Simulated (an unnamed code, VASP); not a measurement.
MgSe in VASP and in the unnamed code

INCAR

```
ALGO = Normal
DIPOL = 0.5 0.5 0.500
EDIFF = 1E-6
ENCUT = 520
GGA = PE
GGA_COMPAT = F
IDIPOL = 3
ISIF = 2
ISMEAR = 0
IVDW = 12
LASPH = T
LCHARG = T
LDIPOL = T
LELF = T
LREAL = F
LVACPOTAV = T
LVHAR = T
LWAVE = F
NBANDS = 11
NELM = 120
NELMDL = -8
PREC = Accurate
SIGMA = 0.02
```

The input KPOINTS:

```
k-points
0
Gamma
  6 6 1
```

POSCAR

```
MgSe
1.0
    4.0830000000      0.0000000000      0.0000000000
   -2.0415000000      3.5359817237      0.0000000000
    0.0000000000      0.0000000000     28.0000000000
Mg Se
1 1
Direct
    0.3333333333      0.6666666667      0.5076607143
    0.6666666667      0.3333333333      0.4923392857
```

Input for the unnamed code:

```yaml
crystal:
  lattice:
    - [4.083, 0.0, 0.0]
    - [-2.0415, 3.5359817237, 0.0]
    - [0.0, 0.0, 28.0]
  atoms:
    - { symbol: Mg, position: [0.3333333333, 0.6666666667, 0.5076607143] }
    - { symbol: Se, position: [0.6666666667, 0.3333333333, 0.4923392857] }
  periodic: [true, true, false]
basis:
  ecutwfc: 420
kpoints:
  mp_grid: { grid: [6, 6, 1] }
hamiltonian:
  xc: pbe
  dispersion: d3bj
scf:
  occupations: { method: gaussian, width: 0.02 }
output:
  forces: true
  stress: true
  eigenvalues: true
```

Alike in both runs: task single point; functional PBE; dispersion D3(BJ); k mesh 6 × 6 × 1; occupations gaussian, width 0.02 eV; no spin polarisation.

|  | VASP | unnamed code |
| --- | --- | --- |
| version | VASP 6.6.1 | unnamed code |
| potentials or method | VASP PAW PBE potentials, release 64 (Mg, Se) | scalar-relativistic, plane waves, PAW |
| plane-wave cutoff (eV) | 520 | 420 |
| valence electrons in the cell | 8 | 26 |

The unnamed code gave:

- gap on the k mesh at the Fermi level (eV): 3.11
- least direct gap on the mesh (eV): 3.26
- rms of the force components (eV/Å): 0.009

Task: Estimate VASP's values.

Result: gap on the k mesh at the Fermi level (eV): 3.11; least direct gap on the mesh (eV): 3.25; rms of the force components (eV/Å): 0.008.

Atom by atom the forces differ by 0.001 eV/Å (rms over components). VASP's potentials hold 8 valence electrons a cell and the unnamed code's 26, so a difference there can come from the potentials and not from the codes.

Cost of the runs:

|  | VASP | unnamed code |
| --- | --- | --- |
| wall time | not given | 5.9 s |
| run on | 1 core | 1 thread |
| processor | Intel Xeon 8259CL | Arm Neoverse V1 |
| launch command | `mpirun -np 1 vasp_std > vasp.out` | `dft run input.yaml --threads 1 --pin off --max-ram 3072MiB --backend cpu --events-out ev --progress --plain --runs-dir out` |

Each run was timed once on a host shared with other jobs, which can slow it. A time includes anything else that the run computed. The unnamed code was a development build.
